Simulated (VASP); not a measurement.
# CoO (Pm-3m) in VASP: notebook, part 2 of 2

VASP 6.6.1. Earlier steps stand in the parts before.

**5. Single point, PBE, collinear spin, ferromagnetic start**

INCAR

```
SYSTEM = CoO
PREC     = Accurate       ! precision mode
ENCUT    = 700            ! plane-wave cutoff, eV
EDIFF    = 1E-6           ! SCF threshold, eV
ISMEAR   = -1             ! smearing method
SIGMA    = 0.05           ! smearing width, eV
LREAL    = .False.        ! projectors in reciprocal space
LASPH    = .True.         ! aspherical terms in the spheres
NELM     = 200            ! most SCF steps
ALGO     = Normal         ! electronic algorithm
ISIF     = 2              ! what is computed and relaxed
LWAVE    = .False.        ! write WAVECAR
LCHARG   = .False.        ! write CHGCAR
ISPIN    = 2              ! spin polarisation
MAGMOM   = 3.5 0          ! initial moments
LORBIT   = 11             ! projections on sites
LMAXMIX  = 4              ! l up to which the mixer works
GGA      = PE             ! functional
NBANDS   = 22             ! bands
GGA_COMPAT= .False.
```

KPOINTS

```
regular mesh
0
Gamma
  10 10 10
  0 0 0
```

POSCAR

```
CoO
1.0
    2.5705263100      0.0000000000      0.0000000000
    0.0000000000      2.5705263100      0.0000000000
    0.0000000000      0.0000000000      2.5705263100
Co O
1 1
Direct
    0.0000000000      0.0000000000      0.0000000000
    0.5000000000      0.5000000000      0.5000000000
```

Potentials or basis: VASP PAW PBE potentials, release 64 (Co_sv, O).

The run is started by

```console
$ cat potpaw_PBE.64/Co_sv/POTCAR potpaw_PBE.64/O/POTCAR > POTCAR
$ mpirun -np 1 vasp_std > vasp.out
```

OUTCAR:

```text
SYSTEM = CoO
   PREC = Accurate
   ENCUT = 700
   EDIFF = 1E-6
   ISMEAR = -1
   LREAL = .False.
   LASPH = .True.
   NELM = 200
   ISIF = 2
   ISPIN = 2
   LORBIT = 11
   GGA = PE

 ion  position               nearest neighbor table
   1  0.000  0.000  0.000-   2 2.23   2 2.23   2 2.23   2 2.23   2 2.23   2 2.23   2 2.23   2 2.23

   2  0.500  0.500  0.500-   1 2.23   1 2.23   1 2.23   1 2.23   1 2.23   1 2.23   1 2.23   1 2.23

  LATTYP: Found a simple cubic cell.
 ALAT       =     2.5705263100

  Lattice vectors:

 A1 = (   2.5705263100,   0.0000000000,   0.0000000000)
[... 1415 lines left out ...]

 VOLUME and BASIS-vectors are now :
 -----------------------------------------------------------------------------
  energy-cutoff  :      700.00
  volume of cell :       16.99
      direct lattice vectors                 reciprocal lattice vectors
     2.570526310  0.000000000  0.000000000     0.389025390  0.000000000  0.000000000
     0.000000000  2.570526310  0.000000000     0.000000000  0.389025390  0.000000000
     0.000000000  0.000000000  2.570526310     0.000000000  0.000000000  0.389025390

 POSITION                                       TOTAL-FORCE (eV/Angst)
 -----------------------------------------------------------------------------------
      0.00000      0.00000      0.00000         0.000000      0.000000      0.000000
      1.28526      1.28526      1.28526         0.000000      0.000000      0.000000
 -----------------------------------------------------------------------------------
    total drift:                               -0.000000      0.000000     -0.000000

  FREE ENERGIE OF THE ION-ELECTRON SYSTEM (eV)
  ---------------------------------------------------
  free  energy   TOTEN  =       -12.4533471668 eV

  energy  without entropy=      -12.4378881032  energy(sigma->0) =      -12.44561764

 total charge

# of ion       s       p       d       tot
------------------------------------------
    1        2.150   6.071   6.696  14.918
    2        1.577   3.379   0.000   4.956
--------------------------------------------------
tot          3.726   9.451   6.696  19.874

 magnetization (x)

# of ion       s       p       d       tot
------------------------------------------
    1        0.002   0.006   2.473   2.480
    2        0.021   0.424   0.000   0.445
--------------------------------------------------
tot          0.023   0.430   2.473   2.925
```

OSZICAR:

```text
N       E                     dE             d eps       ncg     rms          rms(c)
DAV:   1     0.267675183442E+03    0.26768E+03   -0.14685E+04  6328   0.301E+03
DAV:   2    -0.376541036958E+01   -0.27144E+03   -0.25664E+03  7380   0.726E+02
DAV:   3    -0.152895644318E+02   -0.11524E+02   -0.11455E+02  7106   0.132E+02
DAV:   4    -0.153864222495E+02   -0.96858E-01   -0.96835E-01  5754   0.101E+01
DAV:   5    -0.153896934241E+02   -0.32712E-02   -0.32711E-02  6954   0.193E+00    0.157E+01
DAV:   6    -0.147839007567E+02    0.60579E+00   -0.18001E+01  7998   0.884E+01    0.312E+01
DAV:   7    -0.125936230435E+02    0.21903E+01   -0.24661E+01  6950   0.691E+01    0.103E+01
DAV:   8    -0.125586974361E+02    0.34926E-01   -0.42121E-01  7022   0.971E+00    0.542E+00
DAV:   9    -0.124927618352E+02    0.65936E-01   -0.50735E-01  8702   0.137E+01    0.411E+00
DAV:  10    -0.124835284071E+02    0.92334E-02   -0.52372E-02  6382   0.321E+00    0.251E+00
DAV:  11    -0.124538431726E+02    0.29685E-01   -0.11698E-01  8694   0.665E+00    0.505E-01
DAV:  12    -0.124532908564E+02    0.55232E-03   -0.86577E-03  7034   0.130E+00    0.102E-01
DAV:  13    -0.124533325179E+02   -0.41662E-04   -0.62444E-04  6096   0.207E-01    0.852E-02
DAV:  14    -0.124533491681E+02   -0.16650E-04   -0.98545E-05  7380   0.180E-01    0.366E-02
DAV:  15    -0.124533460910E+02    0.30771E-05   -0.21101E-05  7634   0.103E-01    0.174E-02
DAV:  16    -0.124533473886E+02   -0.12976E-05   -0.19163E-06  4200   0.162E-02    0.615E-03
DAV:  17    -0.124533471668E+02    0.22185E-06   -0.40862E-07  2896   0.115E-02
   1 F= -.12453347E+02 E0= -.12445618E+02  d E =-.154591E-01  mag=     2.9998
```

Wall time 92 s (1 thread of Intel Xeon Platinum 8259CL at 2.50GHz (Skylake/Cascade Lake), shared host); peak memory 0.18 GiB.

What came out:

```
Free energy                                           : -12.4533 eV
Pressure                                              : 10.5 GPa
Band gap on the k mesh                                : zero (filled and empty bands overlap)
Net moment                                            : 3.00 μB per cell
Site moments                                          : Co +2.48; O +0.45 μB
Valence electrons inside the program's atomic spheres : Co 14.92; O 4.96
```

Caveat: the cell stands under pressure; a cell with one magnetic atom can't hold antiferromagnetic order, which such compounds often take; semilocal functionals often make such compounds metallic where correlation or magnetic order opens a gap, which also shifts bond lengths. With open d or f shells a metallic result of PBE can be an artefact of self-interaction; +U or a hybrid may open a gap.

**6. The runs side by side**

```tsv
level	potentials or basis	k mesh	cutoff (eV)	grid for exact exchange (PRECFOCK)	share of exact exchange	screening parameter	gap on the mesh (eV)	pressure (GPa)	moment (μB)
PBEsol-based global hybrid with 25 % exact exchange	VASP PAW PBE potentials, release 64 (Co, O)	5 × 5 × 5	520	Normal	0.25	-	4.11	4.9	3.00
PBE-based screened hybrid with 25 % exact exchange	VASP PAW PBE potentials, release 64 (Co, O)	5 × 5 × 5	520	Normal	0.25	0.3 1/Å	3.15	13.3	3.00
PBEsol-based screened hybrid with 25 % exact exchange	VASP PAW PBE potentials, release 64 (Co, O)	5 × 5 × 5	520	Normal	0.25	0.207 1/Å	3.33	5.3	3.00
PBE	VASP PAW PBE potentials, release 64 (Co_sv, O)	10 × 10 × 10	700	-	-	-	none	10.5	3.00
```

Alike in all rows: task single point; spin collinear, ferromagnetic start; cell as given; smearing fermi-dirac 0.05 eV.

Caveats: some runs use coarse meshes; a cell with one magnetic atom can't hold antiferromagnetic order, which such compounds often take; the PAW data sets were made with another functional, which shifts forces and pressure a little (at least some runs); an odd mesh through Γ misses points on the zone boundary, where band edges can lie (at least some runs); the cell stands under pressure (at least some runs); semilocal functionals often make such compounds metallic where correlation or magnetic order opens a gap, which also shifts bond lengths (at least some runs).

Total energies depend on the potentials used, so only differences within one code and one set of settings carry meaning.
